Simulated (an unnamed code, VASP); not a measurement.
**One calculation of GaN, two programs**

File POSCAR:

```
GaN
1.0
    0.1055765035      2.2535006075      2.2535006075
    2.2535006075      0.1055765035      2.2535006075
    2.3590771110      2.3590771110      0.0000000000
Ga N
1 1
Direct
    0.0000000000      0.0000000000      0.0000000000
    0.7500000000      0.7500000000      0.7500000000
```

File INCAR.step1:

```
PREC     = Accurate       # precision mode
ENCUT    = 1460           # plane-wave cutoff, eV
ISMEAR   = 0              # smearing method
SIGMA    = 0.05           # smearing width, eV
LREAL    = False          # projectors in reciprocal space
LASPH    = True           # aspherical terms in the spheres
NELM     = 120            # most SCF steps
NBANDS   = 16             # bands
GGA      = PE             # functional
ALGO     = Normal         # electronic algorithm
EDIFF    = 1E-5           # SCF threshold, eV
LWAVE    = True           # write WAVECAR
LCHARG   = False          # write CHGCAR
GGA_COMPAT= False
```

INCAR.step2

```
PREC     = Accurate       # precision mode
ENCUT    = 1460           # plane-wave cutoff, eV
EDIFF    = 1E-6           # SCF threshold, eV
ISMEAR   = 0              # smearing method
SIGMA    = 0.05           # smearing width, eV
LREAL    = False          # projectors in reciprocal space
LASPH    = True           # aspherical terms in the spheres
NELM     = 120            # most SCF steps
ALGO     = Normal         # electronic algorithm
ISIF     = 2              # what is computed and relaxed
LWAVE    = False          # write WAVECAR
LCHARG   = False          # write CHGCAR
METAGGA  = R2SCAN         # meta-GGA
LMIXTAU  = True         
NBANDS   = 16             # bands
ISTART   = 1            
GGA_COMPAT= False
```

KPOINTS

```
Automatic mesh
0
Gamma
  10 10 10
```

Input for the unnamed code:

```yaml
crystal:
  lattice:
    - [0.1055765035, 2.2535006075, 2.2535006075]
    - [2.2535006075, 0.1055765035, 2.2535006075]
    - [2.359077111, 2.359077111, 0.0]
  atoms:
    - { symbol: Ga, position: [0.0, 0.0, 0.0] }
    - { symbol: "N", position: [0.75, 0.75, 0.75] }
basis:
  ecutwfc: 500
kpoints:
  mp_grid: { grid: [10, 10, 10] }
hamiltonian:
  xc: r2scan
scf:
  occupations: { method: gaussian, width: 0.05 }
output:
  forces: true
  stress: true
  eigenvalues: true
```

Change from the starting cell: strain +0.0937 x Voigt [0, 0, 0, 0, 0, 1], atoms carried along.

Alike in both runs: task single point; functional r2SCAN; k mesh 10 × 10 × 10; occupations gaussian, width 0.05 eV; no spin polarisation.

|  | VASP | unnamed code |
| --- | --- | --- |
| version | VASP 6.6.1 | unnamed code |
| potentials or method | VASP PAW PBE potentials, release 64 (Ga_d, N_h) | scalar-relativistic, plane waves, PAW |
| plane-wave cutoff (eV) | 1460 | 500 |
| valence electrons in the cell | 18 | 18 |

The unnamed code gave:

| Property | Result |
| --- | --- |
| gap on the k mesh at the Fermi level (eV) | 1.77 |
| least direct gap on the mesh (eV) | 1.77 |
| pressure (GPa) | 1.1 |
| traceless stress, the component that is largest in VASP (GPa) | -18.62 |
| rms of the force components (eV/Å) | 0.453 |

**Question.** What did VASP give for the same quantities?

**Answer.** gap on the k mesh at the Fermi level (eV): 1.76; least direct gap on the mesh (eV): 1.76; pressure (GPa): 2.2; traceless stress, the component that is largest in VASP (GPa): -18.85; rms of the force components (eV/Å): 0.472.

VASP's potentials were made for PBE, not for r2SCAN. Atom by atom the forces differ by 0.019 eV/Å (rms over components).

How long it took:

|  | unnamed code | VASP |
| --- | --- | --- |
| wall time | 21 s | not given |
| run on | 1 thread | 1 core |
| processor | Intel Xeon at 2.5 GHz (Skylake/Cascade Lake) | Intel Xeon Platinum 8488C (Sapphire Rapids) |
| launch command | `dft run input.yaml --threads 1 --pin off --max-ram 2560MiB --backend cpu --events-out ev --progress --plain --runs-dir out` | `mpirun -np 1 vasp_std > vasp.out` |

Each run was timed once on a shared host, so it is rough. A time includes anything else that the run computed. The unnamed code was a development build.
